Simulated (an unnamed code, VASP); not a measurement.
## ScTa3F in VASP and in the unnamed code

INCAR

```
ALGO = Fast
EDIFF = 1E-6
ENCUT = 520
GGA = PE
ISIF = 2
ISMEAR = 0
ISPIN = 2
LASPH = True
LCHARG = False
LMAXMIX = 4
LORBIT = 11
LREAL = False
LWAVE = False
MAGMOM = 0 1 1 1 0
NBANDS = 38
NELM = 150
PREC = Accurate
SIGMA = 0.1
```

KPOINTS

```
k-points
0
Gamma
  4 4 4
```

The input POSCAR:

```
ScTa3F
1.0
    2.2341871000     -3.6022848100      0.0000000000
    2.2341871000      3.6022848100      0.0000000000
    0.0000000000      0.0000000000      5.8393194100
Sc Ta F
1 3 1
Direct
    0.5000000000      0.5000000000      0.0000000000
    0.2067100800      0.2067100800      0.5000000000
    0.7932899200      0.7932899200      0.5000000000
    0.0000000000      0.0000000000      0.0000000000
    0.5000000000      0.5000000000      0.5000000000
```

Input for the unnamed code:

```yaml
crystal:
  lattice:
    - [2.2341871, -3.60228481, 0.0]
    - [2.2341871, 3.60228481, 0.0]
    - [0.0, 0.0, 5.83931941]
  atoms:
    - { symbol: Sc, position: [0.5, 0.5, 0.0] }
    - { symbol: Ta, position: [0.20671008, 0.20671008, 0.5], spin: 1.0 }
    - { symbol: Ta, position: [0.79328992, 0.79328992, 0.5], spin: 1.0 }
    - { symbol: Ta, position: [0.0, 0.0, 0.0], spin: 1.0 }
    - { symbol: F, position: [0.5, 0.5, 0.5] }
basis:
  ecutwfc: 420
kpoints:
  mp_grid: { grid: [4, 4, 4] }
hamiltonian:
  xc: pbe
scf:
  occupations: { method: gaussian, width: 0.1 }
  lower_state_search: "off"
output:
  forces: true
  stress: true
  eigenvalues: true
  populations: true
magnetization:
  spin_polarized: true
```

Alike in both runs: task single point; functional PBE; k mesh 4 × 4 × 4; occupations gaussian, width 0.1 eV; collinear spin.

|  | VASP | unnamed code |
| --- | --- | --- |
| version | VASP 6.6.1 | unnamed code |
| potentials or method | VASP PAW PBE potentials, release 64 (Sc_sv, Ta_pv, F) | scalar-relativistic, plane waves, PAW |
| plane-wave cutoff (eV) | 520 | 420 |
| valence electrons in the cell | 51 | 57 |

VASP gave:

```
gap on the k mesh at the Fermi level (eV) : none
rms of the force components (eV/Å)        : 28.691
net moment per atom (μB)                  : 0.00
```

Q: Estimate the unnamed code's values.

A: gap on the k mesh at the Fermi level (eV): none; rms of the force components (eV/Å): 21.451; net moment per atom (μB): 0.00.

Atom by atom the forces differ by 7.240 eV/Å (rms over components). A gap of «none» marks a metal or a gap that the smearing closes. The functional is the same, so the differences come from potentials, cutoffs and numerics. VASP's potentials hold 51 valence electrons a cell and the unnamed code's 57, so a difference there can come from the potentials and not from the codes. The unnamed code's warnings: seeded moment not kept.

The k mesh is coarse, so the values compare programs but aren't converged. Spin-orbit coupling is off throughout.

Cost of the runs:

|  | VASP | unnamed code |
| --- | --- | --- |
| wall time | not given | 40 s |
| run on | 1 core | 1 thread |
| processor | virtual AMD Turin | Intel Xeon at 2.5 GHz (Skylake/Cascade Lake) |
| launch command | `mpirun -np 1 vasp_std > vasp.out` | `dft run input.yaml --threads 1 --pin off --max-ram 2560MiB --backend cpu --events-out ev --progress --plain --runs-dir out` |

Each run was timed once on a host shared with other jobs, which can slow it. A run may also have computed things that aren't shown. The unnamed code was a development build.
